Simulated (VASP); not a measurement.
# TePdS in VASP: relaxation of the atoms with PBE+D3(BJ)

Aim: the relaxation of the atoms of TePdS with PBE+D3(BJ).

Everything below comes from runs of VASP 6.6.1. Logs are shortened: lines on timing, memory, paths and dates and some standing lists are left out, and cuts for length are marked.

## 1. The cell of the first run

The cell holds a slab with vacuum, 3 atoms: a = 3.819 Å, b = 3.819 Å, c = 32.000 Å, α = 90.00°, β = 90.00°, γ = 120.00°.

## 2. Relaxation of the atoms, PBE+D3(BJ) (biaxial strain +0.020)

The input, INCAR:

```
  ALGO = Normal
  DIPOL = 0.5 0.5 0.500
  EDIFF = 1E-7
  EDIFFG = -0.01
  ENCUT = 450
  GGA = PE
  GGA_COMPAT = False
  IBRION = 2
  IDIPOL = 3
  ISIF = 2
  ISMEAR = 0
  IVDW = 12
  LASPH = True
  LCHARG = False
  LDIPOL = True
  LREAL = False
  LWAVE = False
  NELM = 120
  NELMDL = -8
  NELMIN = 4
  NSW = 60
  PREC = Accurate
  SIGMA = 0.02
```

The input, KPOINTS:

```
k-points
0
Gamma
  12 12 1
```

The input, POSCAR:

```
TePdS
1.0
    3.8191002580      0.0000000000      0.0000000000
   -1.9095501290      3.3074378430      0.0000000000
    0.0000000000      0.0000000000     32.0000000000
Pd S Te
1 1 1
Direct
    0.0000000000      0.0000000000      0.5030229005
    0.3333333333      0.6666666667      0.5402031447
    0.6666666667      0.3333333333      0.4567739547
```

Potentials or basis: VASP PAW PBE potentials, release 64 (Pd, S, Te).

Started as:

```
> cat potpaw_PBE.64/Pd/POTCAR potpaw_PBE.64/S/POTCAR potpaw_PBE.64/Te/POTCAR > POTCAR
> mpirun -np 1 vasp_std > vasp.out
```

OUTCAR:

```text
EDIFF = 1E-7
   EDIFFG = -0.01
   ENCUT = 450
   GGA = PE
   IBRION = 2
   ISIF = 2
   ISMEAR = 0
   IVDW = 12
   LASPH = True
   LREAL = False
   NELM = 120
   NELMDL = -8
   NELMIN = 4
   NSW = 60
   PREC = Accurate
 IVDW          = 12

 ion  position               nearest neighbor table
   1  0.000  0.000  0.503-   2 2.51   2 2.51   2 2.51   3 2.66   3 2.66   3 2.66
   2  0.333  0.667  0.540-   1 2.51   1 2.51   1 2.51
   3  0.667  0.333  0.457-   1 2.66   1 2.66   1 2.66

  LATTYP: Found a hexagonal cell.
 ALAT       =     3.8191002580
 C/A-ratio  =     8.3789368800

  Lattice vectors:

 A1 = (   3.8191002580,   0.0000000000,   0.0000000000)
 A2 = (  -1.9095501290,   3.3074378430,   0.0000000000)
 A3 = (   0.0000000000,   0.0000000000,  32.0000000000)

Analysis of symmetry for initial positions (statically):
=====================================================================
 Subroutine PRICEL returns:
 Original cell was already a primitive cell.

 Routine SETGRP: Setting up the symmetry group for a
 hexagonal supercell.

 Subroutine GETGRP returns: Found  6 space group operations
 (whereof  6 operations were pure point group operations)
 out of a pool of 24 trial point group operations.

The static configuration has the point symmetry C_3v.

Analysis of symmetry for dynamics (positions and initial velocities):
=====================================================================
 Subroutine PRICEL returns:
 Original cell was already a primitive cell.

 Routine SETGRP: Setting up the symmetry group for a
 hexagonal supercell.

 Subroutine GETGRP returns: Found  6 space group operations
 (whereof  6 operations were pure point group operations)
 out of a pool of 24 trial point group operations.

The dynamic configuration has the point symmetry C_3v.

 Subroutine INISYM returns: Found  6 space group operations
 (whereof  6 operations are pure point group operations),
 and found     1 'primitive' translations

----------------------------------------------------------------------------------------

                                     Primitive cell

  volume of cell :     404.2060

  direct lattice vectors                    reciprocal lattice vectors
     3.819100258  0.000000000  0.000000000     0.261841777  0.151174421  0.000000000
    -1.909550129  3.307437843  0.000000000     0.000000000  0.302348841  0.000000000
     0.000000000  0.000000000 32.000000000     0.000000000  0.000000000  0.031250000

  length of vectors
     3.819100258  3.819100258 32.000000000     0.302348841  0.302348841  0.031250000

  position of ions in fractional coordinates (direct lattice)
     0.000000000  0.000000000  0.503022900
     0.333333333  0.666666667  0.540203145
     0.666666667  0.333333333  0.456773955

  ion indices of the primitive-cell ions
   primitive index   ion index
                 1           1
                 2           2
                 3           3

----------------------------------------------------------------------------------------

 KPOINTS: k-points

Automatic generation of k-mesh.
 Grid dimensions read from file:
 generate k-points for:   12   12    1

 Generating k-lattice:

  Cartesian coordinates                     Fractional coordinates (reciprocal lattice)
     0.021820148  0.012597868  0.000000000     0.083333333 -0.000000000  0.000000000
     0.000000000  0.025195737  0.000000000     0.000000000  0.083333333  0.000000000
     0.000000000  0.000000000  0.031250000     0.000000000  0.000000000  1.000000000

  Length of vectors
     0.025195737  0.025195737  0.031250000

  Shift w.r.t. Gamma in fractional coordinates (k-lattice)
     0.000000000  0.000000000  0.000000000

 Subroutine IBZKPT returns following result:
 ===========================================

 Found     19 irreducible k-points:

 Following reciprocal coordinates:
            Coordinates               Weight
  0.000000  0.000000  0.000000      1.000000
  0.083333  0.000000  0.000000      6.000000
  0.166667  0.000000  0.000000      6.000000
  0.250000  0.000000  0.000000      6.000000
  0.333333  0.000000  0.000000      6.000000
  0.416667  0.000000  0.000000      6.000000
[... 11 lines left out ...]
  0.333333  0.250000  0.000000     12.000000
  0.333333  0.333333  0.000000      2.000000
   k-points           NKPTS =     19   k-points in BZ     NKDIM =     19   number of bands    NBANDS=     15
   number of dos      NEDOS =    301   number of ions     NIONS =      3
   total plane-waves  NPLWV = 175616
   dimension x,y,z NGX =    28 NGY =   28 NGZ =  224
   dimension x,y,z NGXF=    56 NGYF=   56 NGZF=  448
   ions per type =               1   1   1
   NGX,Y,Z   is equivalent  to a cutoff of  12.19, 12.19, 11.64 a.u.
   NGXF,Y,Z  is equivalent  to a cutoff of  24.38, 24.38, 23.27 a.u.
 SYSTEM =  unknown system
   PREC   = accura    normal or accurate (medium, high low for compatibility)
   ISTART =      0    job   : 0-new  1-cont  2-samecut
   ICHARG =      2    charge: 1-file 2-atom 10-const
   ISPIN  =      1    spin polarized calculation?
   LNONCOLLINEAR =      F non collinear calculations
   LSORBIT =      F    spin-orbit coupling
   LASPH  =      T    aspherical Exc in radial PAW
   ENCUT  =  450.0 eV  33.07 Ry    5.75 a.u.   6.61  6.61 55.35*2*pi/ulx,y,z
   NELM   =    120;   NELMIN=  4; NELMDL= -8     # of ELM steps
   EDIFF  = 0.1E-06   stopping-criterion for ELM
   LREAL  =      F    real-space projection
   EDIFFG = -.1E-01   stopping-criterion for IOM
   NSW    =     60    number of steps for IOM
   IBRION =      2    ionic relax: 0-MD 1-quasi-New 2-CG
   NFREE  =      1    steps in history (QN), initial steepest desc. (CG)
   ISIF   =      2    stress and relaxation
   ISYM   =      2    0-nonsym 1-usesym 2-fastsym
   POTIM  = 0.5000    time-step for ionic-motion
   TEBEG  =    0.0;   TEEND  =   0.0 temperature during run
   PSTRESS=    0.0 pullay stress
   NELECT =      22.0000    total number of electrons
   NUPDOWN=      -1.0000    fix difference up-down
   EMIN   =  10.00;   EMAX   =-10.00  energy-range for DOS
   EFERMI =   0.00;   METHOD = LEGACY
   ISMEAR =     0;   SIGMA  =   0.02  broadening in eV -4-tet -1-fermi 0-gaus
   EFERMI_NEDOS =   21; number of points for ismear=-14 and -15
   IALGO  =     38    algorithm
   IMIX   =      4    mixing-type and parameters
     AMIX     =   0.40;   BMIX     =  1.00
     AMIX_MAG =   1.60;   BMIX_MAG =  1.00
  volume/ion in A,a.u.               =     134.74       909.24
  Fermi-wavevector in a.u.,A,eV,Ry     =   0.620414  1.172412  5.237064  0.384913
  Thomas-Fermi vector in A             =   1.679557
   LORBIT       =      0    0 simple, 1 ext, 2 COOP (PROOUT), +10 PAW based schemes
   GGA     = PE    functional components
   LHFCALC =     F    Hartree Fock is set to
   AEXX    =    0.0000 exact exchange contribution
   IVDW    =    12    specifies the selected vdW correction
   LEPSILON=     F    determine dielectric tensor
   LRPA    =     F    only Hartree local field effects (RPA)
 conjugate gradient relaxation of ions
 non-spin polarized calculation
 Gauss-broadening in eV      SIGMA  =   0.02
  energy-cutoff  :      450.00
  volume of cell :      404.21
 maximum number of plane-waves:      8871
 NGX is ok and might be reduce to    28
   NGX = 13   NGY = 13   NGZ =111

--------------------------------------- Ionic step        1  -------------------------------------------

 number of electron      22.0000003 magnetization

 Free energy of the ion-electron system (eV)
  ---------------------------------------------------
  ext. energy  EPLUGINS =         0.00000000
  ---------------------------------------------------
  free energy    TOTEN  =       -12.90571772 eV

  energy without entropy =      -12.90571772  energy(sigma->0) =      -12.90571772

------------------------ aborting loop because EDIFF is reached ----------------------------------------

 Edisp (eV)   -0.85555

 E8    (eV) :    -0.3912

  FORCE on cell =-STRESS in cart. coord.  units (eV):
  Direction    XX          YY          ZZ          XY          YZ          ZX
  --------------------------------------------------------------------------------------
  -------------------------------------------------------------------------------------
  Total      -1.93924    -1.93924    -1.11184     0.00000    -0.00000    -0.00000
  in kB      -7.68671    -7.68671    -4.40706     0.00000    -0.00000    -0.00000
  external pressure =       -6.59 kB  Pullay stress =        0.00 kB
[... 145 lines left out ...]
  energy  without entropy=      -13.7807610085  energy(sigma->0) =      -13.78076101

--------------------------------------- Ionic step        5  -------------------------------------------

 number of electron      21.9999999 magnetization

 dipolmoment           0.000000      0.000000      0.101515 electrons x Angstroem

 Free energy of the ion-electron system (eV)
  ---------------------------------------------------
  ext. energy  EPLUGINS =         0.00000000
  ---------------------------------------------------
  free energy    TOTEN  =       -12.91887384 eV

  energy without entropy =      -12.91887384  energy(sigma->0) =      -12.91887384

 E-fermi :  -3.3714     XC(G=0):  -2.0871

 val. band max:       -3.5156344290   @ k =   0.0000   0.0000   0.0000
 cond. band min:      -3.0022100978   @ k =   0.3333   0.3333   0.0000
 fundamental gap:      0.5134243312
 Fermi energy:        -3.3713611767

 k-point     1 :       0.0000    0.0000    0.0000
  band No.  band energies     occupation
      1     -16.5323      2.00000
      2     -14.7173      2.00000
      3      -8.4380      2.00000
      4      -8.4380      2.00000
      5      -8.2320      2.00000
      6      -6.6474      2.00000
      7      -6.6474      2.00000
      8      -5.1362      2.00000
      9      -3.9242      2.00000
     10      -3.5156      2.00000
     11      -3.5156      2.00000
     12      -1.2951      0.00000
     13      -1.2951      0.00000
     14       0.5530      0.00000
     15       1.4048      0.00000
[... 309 lines left out ...]
      1     -15.3662      2.00000
      2     -14.3225      2.00000
      3      -8.4820      2.00000
      4      -8.0691      2.00000
      5      -7.9699      2.00000
      6      -7.1005      2.00000
      7      -6.8961      2.00000
      8      -6.5716      2.00000
      9      -5.4740      2.00000
     10      -5.2428      2.00000
     11      -4.8788      2.00000
     12      -3.0022      0.00000
     13      -1.9550      0.00000
     14       2.3702      0.00000
     15       3.4007      0.00000

------------------------ aborting loop because EDIFF is reached ----------------------------------------

 vacuum level on the upper side and lower side of the slab       (xc-potential included)         0.703        -0.722

 Edisp (eV)   -0.86278

 E8    (eV) :    -0.3945

  FORCE on cell =-STRESS in cart. coord.  units (eV):
  Direction    XX          YY          ZZ          XY          YZ          ZX
  --------------------------------------------------------------------------------------
  -------------------------------------------------------------------------------------
  Total      -1.00614    -1.00614    -0.01290     0.00000    -0.00000     0.00000
  in kB      -3.98809    -3.98809    -0.05112     0.00000    -0.00000     0.00000
  external pressure =       -2.68 kB  Pullay stress =        0.00 kB
[... 18 lines left out ...]
  FREE ENERGIE OF THE ION-ELECTRON SYSTEM (eV)
  ---------------------------------------------------
  free  energy   TOTEN  =       -13.7816572346 eV

  energy  without entropy=      -13.7816572346  energy(sigma->0) =      -13.78165723

 reached required accuracy - stopping structural energy minimisation

 vacuum level on the upper side and lower side of the slab         2.675         1.225
```

Wall time 10 min (1 thread of Intel Xeon 6975P-C, shared host); peak memory 0.54 GiB.

What came out:

- Free energy: -13.7817 eV
- Energy gained by relaxing: 6.8 meV/atom
- Ionic steps: 5
- Largest force after relaxing: 0.007 eV/Å
- Band gap on the k mesh: 0.51 eV, indirect (least direct gap 0.86 eV)
- Dispersion energy per atom: -0.288 eV

Forces on the atoms (eV/Å):
```
Pd   0.000  0.000 -0.007
S    0.000  0.000  0.004
Te   0.000  0.000  0.003
```

Step by step:
| step | energy change (eV) | largest force (eV/Å) | pressure (GPa) |
| --- | --- | --- | --- |
| 1 | 0.0000 | 0.4651 | -0.66 |
| 2 | -0.0133 | 0.2504 | -0.50 |
| 3 | -0.0195 | 0.1321 | -0.30 |
| 4 | -0.0195 | 0.1394 | -0.29 |
| 5 | -0.0204 | 0.0069 | -0.27 |

Final structure:
```xyz
3
Lattice="3.8191 0.0000 0.0000 -1.9096 3.3074 0.0000 0.0000 0.0000 32.0000" Properties=species:S:1:pos:R:3 pbc="T T T"
Pd    0.0000    0.0000   16.0913
S     0.0000    2.2050   17.2410
Te    1.9096    1.1025   14.6676
```

Caveat: the cell differs from its parent crystal (biaxial strain +0.020); spin-orbit coupling is left out, which moves the levels of the heavy elements.
